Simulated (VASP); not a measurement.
# Mo3W (P4/mmm) in VASP: further runs

The runs below take Mo3W through single point, with PBE.

Everything below comes from runs of VASP 6.6.1. Logs are shortened: lines on timing, memory, paths and dates and some standing lists are left out, and cuts for length are marked.

## 1. The cell of the first run

The structure is tetragonal, space group P4/mmm (No. 123). The conventional cell has a = 4.478 Å, b = 4.478 Å, c = 3.167 Å, α = 90.00°, β = 90.00°, γ = 90.00°. Within 3.6 Å of Mo (site symmetry mmm) lie 10 Mo at 2.74 to 3.17 Å and 4 W at 2.74 Å. Within 3.6 Å of Mo (site symmetry 4/mmm) lie 10 Mo at 2.74 to 3.17 Å and 4 W at 3.17 Å. W (site symmetry 4/mmm) has 12 Mo at 2.74 to 3.17 Å and 2 W at 3.17 Å within 3.6 Å.

## 2. Single point, PBE

The input, INCAR:

```
SYSTEM = Mo3W
  PREC = Accurate
  ENCUT = 520
  EDIFF = 1E-6
  ISMEAR = 0
  SIGMA = 0.1
  LREAL = .FALSE.
  LASPH = .TRUE.
  NELM = 60
  ALGO = Fast
  ISIF = 2
  LWAVE = .FALSE.
  LCHARG = .TRUE.
  GGA = PE
  LELF = .TRUE.
  LVHAR = .TRUE.
  NBANDS = 36
```

The input, KPOINTS:

```
Automatic mesh
0
G
  10 10 14
  0 0 0
```

The input, POSCAR:

```
Mo3W
1.0
    4.4782993572      0.0000000000      0.0000000000
    0.0000000000      4.4782993572      0.0000000000
    0.0000000000      0.0000000000      3.1670031129
Mo W
3 1
Direct
    0.0000000000      0.5000000000      0.0000000000
    0.0000000000      0.0000000000      0.5000000000
    0.5000000000      0.0000000000      0.0000000000
    0.5000000000      0.5000000000      0.5000000000
```

Potentials or basis: VASP PAW PBE potentials, release 64 (Mo_sv, W_sv).

Started as:

```bash
cat potpaw_PBE.64/Mo_sv/POTCAR potpaw_PBE.64/W_sv/POTCAR > POTCAR
mpirun -np 1 vasp_std > vasp.out
```

OUTCAR:

```text
SYSTEM = Mo3W
   PREC = Accurate
   ENCUT = 520
   EDIFF = 1E-6
   ISMEAR = 0
   LREAL = .FALSE.
   LASPH = .TRUE.
   NELM = 60
   ISIF = 2
   GGA = PE

 ion  position               nearest neighbor table
   1  0.000  0.500  0.000-   2 2.74   4 2.74   2 2.74   4 2.74   2 2.74   2 2.74   4 2.74   4 2.74
                             3 3.17   3 3.17   3 3.17   3 3.17
   2  0.000  0.000  0.500-   1 2.74   3 2.74   1 2.74   3 2.74   1 2.74   1 2.74   3 2.74   3 2.74
                             4 3.17   4 3.17   4 3.17   4 3.17
   3  0.500  0.000  0.000-   2 2.74   4 2.74   2 2.74   4 2.74   4 2.74   4 2.74   2 2.74   2 2.74
                             1 3.17   1 3.17   1 3.17   1 3.17
   4  0.500  0.500  0.500-   1 2.74   3 2.74   1 2.74   3 2.74   3 2.74   3 2.74   1 2.74   1 2.74
                             2 3.17   2 3.17   2 3.17   2 3.17

  LATTYP: Found a simple tetragonal cell.
 ALAT       =     4.4782993572
 C/A-ratio  =     0.7071887921

  Lattice vectors:

 A1 = (   4.4782993572,   0.0000000000,   0.0000000000)
 A2 = (   0.0000000000,   4.4782993572,   0.0000000000)
 A3 = (   0.0000000000,   0.0000000000,   3.1670031129)

Analysis of symmetry for initial positions (statically):
=====================================================================
 Subroutine PRICEL returns:
 Original cell was already a primitive cell.

 Routine SETGRP: Setting up the symmetry group for a
 simple tetragonal supercell.

 Subroutine GETGRP returns: Found 16 space group operations
 (whereof 16 operations were pure point group operations)
 out of a pool of 16 trial point group operations.

The static configuration has the point symmetry D_4h.

Analysis of symmetry for dynamics (positions and initial velocities):
=====================================================================
 Subroutine PRICEL returns:
 Original cell was already a primitive cell.

 Routine SETGRP: Setting up the symmetry group for a
 simple tetragonal supercell.

 Subroutine GETGRP returns: Found 16 space group operations
 (whereof 16 operations were pure point group operations)
 out of a pool of 16 trial point group operations.

The dynamic configuration has the point symmetry D_4h.

 Subroutine INISYM returns: Found 16 space group operations
 (whereof 16 operations are pure point group operations),
 and found     1 'primitive' translations

----------------------------------------------------------------------------------------

                                     Primitive cell

  volume of cell :      63.5148

  direct lattice vectors                    reciprocal lattice vectors
     4.478299357  0.000000000  0.000000000     0.223299052  0.000000000  0.000000000
     0.000000000  4.478299357  0.000000000     0.000000000  0.223299052  0.000000000
     0.000000000  0.000000000  3.167003113     0.000000000  0.000000000  0.315755926

  length of vectors
     4.478299357  4.478299357  3.167003113     0.223299052  0.223299052  0.315755926

  position of ions in fractional coordinates (direct lattice)
     0.000000000  0.500000000  0.000000000
     0.000000000  0.000000000  0.500000000
     0.500000000  0.000000000  0.000000000
     0.500000000  0.500000000  0.500000000

  ion indices of the primitive-cell ions
   primitive index   ion index
                 1           1
                 2           2
                 3           3
                 4           4

----------------------------------------------------------------------------------------

 KPOINTS: Automatic mesh

Automatic generation of k-mesh.
 Grid dimensions read from file:
 generate k-points for:   10   10   14

 Generating k-lattice:

  Cartesian coordinates                     Fractional coordinates (reciprocal lattice)
     0.022329905  0.000000000  0.000000000     0.100000000  0.000000000  0.000000000
     0.000000000  0.022329905  0.000000000     0.000000000  0.100000000  0.000000000
     0.000000000  0.000000000  0.022553995     0.000000000  0.000000000  0.071428571

  Length of vectors
     0.022329905  0.022329905  0.022553995

  Shift w.r.t. Gamma in fractional coordinates (k-lattice)
     0.000000000  0.000000000  0.000000000

 Subroutine IBZKPT returns following result:
 ===========================================

 Found    168 irreducible k-points:

 Following reciprocal coordinates:
            Coordinates               Weight
  0.000000  0.000000  0.000000      1.000000
  0.100000  0.000000  0.000000      4.000000
  0.200000  0.000000  0.000000      4.000000
  0.300000  0.000000  0.000000      4.000000
  0.400000  0.000000  0.000000      4.000000
  0.500000  0.000000  0.000000      2.000000
[... 16 lines left out ...]
  0.100000  0.000000  0.071429      8.000000
  0.200000  0.000000  0.071429      8.000000
 [... further k-points ...]
   k-points           NKPTS =    168   k-points in BZ     NKDIM =    168   number of bands    NBANDS=     36
   number of dos      NEDOS =    301   number of ions     NIONS =      4
   total plane-waves  NPLWV =  31104
   dimension x,y,z NGX =    36 NGY =   36 NGZ =   24
   dimension x,y,z NGXF=    72 NGYF=   72 NGZF=   48
   ions per type =               3   1
   NGX,Y,Z   is equivalent  to a cutoff of  13.36, 13.36, 12.60 a.u.
   NGXF,Y,Z  is equivalent  to a cutoff of  26.73, 26.73, 25.20 a.u.
 SYSTEM =  Mo3W
   PREC   = accura    normal or accurate (medium, high low for compatibility)
   ISTART =      0    job   : 0-new  1-cont  2-samecut
   ICHARG =      2    charge: 1-file 2-atom 10-const
   ISPIN  =      1    spin polarized calculation?
   LNONCOLLINEAR =      F non collinear calculations
   LSORBIT =      F    spin-orbit coupling
   LASPH  =      T    aspherical Exc in radial PAW
   ENCUT  =  520.0 eV  38.22 Ry    6.18 a.u.   8.33  8.33  5.89*2*pi/ulx,y,z
   NELM   =     60;   NELMIN=  2; NELMDL= -5     # of ELM steps
   EDIFF  = 0.1E-05   stopping-criterion for ELM
   LREAL  =      F    real-space projection
[... 7 lines left out ...]
   TEBEG  =    0.0;   TEEND  =   0.0 temperature during run
   PSTRESS=    0.0 pullay stress
   NELECT =      56.0000    total number of electrons
   NUPDOWN=      -1.0000    fix difference up-down
   EMIN   =  10.00;   EMAX   =-10.00  energy-range for DOS
   EFERMI =   0.00;   METHOD = LEGACY
   ISMEAR =     0;   SIGMA  =   0.10  broadening in eV -4-tet -1-fermi 0-gaus
   EFERMI_NEDOS =   21; number of points for ismear=-14 and -15
   IALGO  =     68    algorithm
   IMIX   =      4    mixing-type and parameters
     AMIX     =   0.40;   BMIX     =  1.00
     AMIX_MAG =   1.60;   BMIX_MAG =  1.00
  volume/ion in A,a.u.               =      15.88       107.15
  Fermi-wavevector in a.u.,A,eV,Ry     =   1.569806  2.966503 33.528704  2.464290
  Thomas-Fermi vector in A             =   2.671633
   LORBIT       =      0    0 simple, 1 ext, 2 COOP (PROOUT), +10 PAW based schemes
   GGA     = PE    functional components
   LHFCALC =     F    Hartree Fock is set to
   AEXX    =    0.0000 exact exchange contribution
   IVDW    =     0    specifies the selected vdW correction
   LEPSILON=     F    determine dielectric tensor
   LRPA    =     F    only Hartree local field effects (RPA)
 non-spin polarized calculation
 RMM-DIIS sequential band-by-band and
 Gauss-broadening in eV      SIGMA  =   0.10
  energy-cutoff  :      520.00
  volume of cell :       63.51
 maximum number of plane-waves:      1744
 NGX is ok and might be reduce to    36

 number of electron      56.0000005 magnetization

 Free energy of the ion-electron system (eV)
  ---------------------------------------------------
  ext. energy  EPLUGINS =         0.00000000
  ---------------------------------------------------
  free energy    TOTEN  =       -45.78105117 eV

  energy without entropy =      -45.77067083  energy(sigma->0) =      -45.77586100

 E-fermi :  12.1300     XC(G=0): -13.3865

 val. band max:       12.1288273733   @ k =   0.2000   0.0000   0.3571
 cond. band min:      12.1313884042   @ k =   0.4000   0.4000   0.1429
 fundamental gap:      0.0025610309
 Fermi energy:        12.1300260866

 k-point     1 :       0.0000    0.0000    0.0000
  band No.  band energies     occupation
      1     -62.0125      2.00000
      2     -49.1105      2.00000
      3     -48.8764      2.00000
      4     -48.7991      2.00000
      5     -26.3177      2.00000
      6     -26.3177      2.00000
[... 28 lines left out ...]
     35      16.1785      0.00000
     36      16.2997      0.00000

 k-point     2 :       0.1000    0.0000    0.0000
  band No.  band energies     occupation
      1     -62.0125      2.00000
      2     -49.1068      2.00000
      3     -48.8774      2.00000
      4     -48.8021      2.00000
      5     -26.3169      2.00000
      6     -26.3098      2.00000
[... 28 lines left out ...]
     35      15.7546      0.00000
     36      15.9340      0.00000

 k-point     3 :       0.2000    0.0000    0.0000
  band No.  band energies     occupation
      1     -62.0125      2.00000
      2     -49.0966      2.00000
      3     -48.8807      2.00000
      4     -48.8099      2.00000
      5     -26.3150      2.00000
      6     -26.2890      2.00000
[... 28 lines left out ...]
     35      15.0414      0.00000
     36      16.5111      0.00000

 k-point     4 :       0.3000    0.0000    0.0000
  band No.  band energies     occupation
      1     -62.0124      2.00000
      2     -49.0828      2.00000
      3     -48.8862      2.00000
      4     -48.8192      2.00000
      5     -26.3126      2.00000
      6     -26.2629      2.00000
[... 28 lines left out ...]
     35      14.3859      0.00000
     36      15.2413      0.00000

 k-point     5 :       0.4000    0.0000    0.0000
  band No.  band energies     occupation
      1     -62.0124      2.00000
      2     -49.0701      2.00000
      3     -48.8926      2.00000
      4     -48.8263      2.00000
      5     -26.3106      2.00000
      6     -26.2414      2.00000
[... 655 lines left out ...]
 k-point    22 :       0.0000    0.0000    0.0714
  band No.  band energies     occupation
      1     -62.0121      2.00000
      2     -49.1060      2.00000
      3     -48.8754      2.00000
      4     -48.8019      2.00000
      5     -26.3128      2.00000
      6     -26.3128      2.00000
[... 28 lines left out ...]
     35      15.8723      0.00000
     36      15.8918      0.00000

 k-point    23 :       0.1000    0.0000    0.0714
  band No.  band energies     occupation
      1     -62.0120      2.00000
      2     -49.1024      2.00000
      3     -48.8765      2.00000
      4     -48.8048      2.00000
      5     -26.3121      2.00000
      6     -26.3057      2.00000
[... 28 lines left out ...]
     35      15.2346      0.00000
     36      15.9073      0.00000

 k-point    24 :       0.2000    0.0000    0.0714
  band No.  band energies     occupation
      1     -62.0120      2.00000
      2     -49.0925      2.00000
      3     -48.8797      2.00000
      4     -48.8122      2.00000
      5     -26.3102      2.00000
      6     -26.2870      2.00000
[... 28 lines left out ...]
     35      15.5306      0.00000
     36      15.8251      0.00000

 [... further k-points ...]
[... 5 lines left out ...]
  --------------------------------------------------------------------------------------
  -------------------------------------------------------------------------------------
  Total        0.1953124      0.1953124      0.1844284      0.0000000     -0.0000000      0.0000000
  in kB        4.9268094      4.9268094      4.6522557      0.0000000     -0.0000000      0.0000000
  external PRESSURE =       4.8352915 kB  Pullay stress =       0.0000000 kB

 VOLUME and BASIS-vectors are now :
 -----------------------------------------------------------------------------
  energy-cutoff  :      520.00
  volume of cell :       63.51
      direct lattice vectors                 reciprocal lattice vectors
     4.478299357  0.000000000  0.000000000     0.223299052  0.000000000  0.000000000
     0.000000000  4.478299357  0.000000000     0.000000000  0.223299052  0.000000000
     0.000000000  0.000000000  3.167003113     0.000000000  0.000000000  0.315755926

 POSITION                                       TOTAL-FORCE (eV/Angst)
 -----------------------------------------------------------------------------------
      0.00000      2.23915      0.00000         0.000000      0.000000      0.000000
      0.00000      0.00000      1.58350         0.000000      0.000000      0.000000
      2.23915      0.00000      0.00000         0.000000      0.000000      0.000000
      2.23915      2.23915      1.58350         0.000000      0.000000      0.000000
 -----------------------------------------------------------------------------------
    total drift:                                0.000000      0.000000     -0.000000

  FREE ENERGIE OF THE ION-ELECTRON SYSTEM (eV)
  ---------------------------------------------------
  free  energy   TOTEN  =       -45.7810511716 eV

  energy  without entropy=      -45.7706708312  energy(sigma->0) =      -45.77586100
```

It took 4.2 min on 1 thread of AMD EPYC 9R14 (Zen 4), shared host; peak memory 0.38 GiB.

Results:

* Free energy: -45.7811 eV
* Pressure: 0.5 GPa
* Band gap on the k mesh: zero (bands 28 and 29 overlap by 2.15 eV)

Levels at points of the mesh, in eV from the Fermi level:
```csv
k point,band 26,band 27,band 28,band 29,band 30,band 31
"(0.00, 0.00, 0.00)",-1.33,1.32,1.32,1.57,1.68,1.72
"(0.50, 0.00, 0.00)",-1.62,-0.84,-0.68,0.21,0.32,0.97
"(0.50, 0.50, 0.00)",-0.68,-0.68,-0.68,-0.64,-0.56,-0.56
"(0.00, 0.00, 0.50)",-2.65,-0.68,-0.68,-0.53,-0.53,0.83
"(0.50, 0.00, 0.50)",-1.89,-1.83,-1.73,1.21,1.25,1.51
"(0.50, 0.50, 0.50)",1.32,1.32,1.52,1.53,1.72,1.72
```

Caveat: spin-orbit coupling is left out, which moves the levels of the heavy elements.

## 3. Single point, PBE

The input, INCAR:

```
PREC = Accurate
ENCUT = 520
EDIFF = 1E-6
ISMEAR = 0
SIGMA = 0.2
LREAL = False
LASPH = True
NELM = 60
ALGO = Fast
ISIF = 2
LWAVE = False
LCHARG = False
GGA = PE
NBANDS = 66
```

The input, KPOINTS:

```
regular mesh
0
Gamma
  8 6 4
```

The input, POSCAR:

```
Mo3W
1.0
    0.0000000000      0.0000000000     -3.1670031129
    0.0000000000     -4.4782993572      0.0000000000
   -8.9565987144      0.0000000000      0.0000000000
Mo W
6 2
Direct
    0.0000000000      0.5000000000      1.0000000000
    0.0000000000      0.5000000000      0.5000000000
    0.5000000000      1.0000000000      0.5000000000
    0.5000000000      0.0000000000      0.0000000000
    0.0000000000      1.0000000000      0.7500000000
    0.0000000000      1.0000000000      0.2500000000
    0.5000000000      0.5000000000      0.7500000000
    0.5000000000      0.5000000000      0.2500000000
```

Potentials or basis: VASP PAW PBE potentials, release 64 (Mo_sv, W_sv).

Started as:

```bash
cat potpaw_PBE.64/Mo_sv/POTCAR potpaw_PBE.64/W_sv/POTCAR > POTCAR
mpirun -np 1 vasp_std > vasp.out
```

It took 7 min on 1 thread of AMD EPYC 9R14 (Zen 4), shared host; peak memory 0.46 GiB.

The run converged. Its results:

- Free energy: -91.5865 eV
- Pressure: 0.6 GPa
- Band gap on the k mesh: zero (bands 56 and 57 overlap by 1.96 eV)

Stress tensor (GPa, compression positive):
```
0.29 0.00 0.00
0.00 0.44 0.00
0.00 0.00 1.05
```

Levels at points of the mesh, in eV from the Fermi level:
```
           k point  band 53  band 54  band 55  band 56  band 57  band 58  band 59  band 60
(0.00, 0.00, 0.00)    -0.81    -0.64     0.25     0.36     1.00     1.11     1.36     1.36
(0.50, 0.00, 0.00)    -1.80    -1.70    -0.64    -0.64    -0.50    -0.50     0.87     1.12
(0.00, 0.50, 0.00)    -0.65    -0.64    -0.64    -0.64    -0.60    -0.52    -0.52    -0.34
(0.50, 0.50, 0.00)     1.17     1.24     1.28     1.36     1.36     1.55     1.55     1.56
(0.00, 0.00, 0.50)    -0.65    -0.65    -0.25    -0.25     0.78     0.78     1.32     1.32
(0.50, 0.00, 0.50)    -1.49    -1.49    -1.48    -1.48     0.09     0.09     0.19     0.19
(0.00, 0.50, 0.50)    -0.66    -0.66    -0.50    -0.50    -0.13    -0.13    -0.01    -0.01
(0.50, 0.50, 0.50)    -0.32    -0.32    -0.25    -0.25     1.50     1.50     1.55     1.55
```

Caveat: spin-orbit coupling is left out, which moves the levels of the heavy elements.
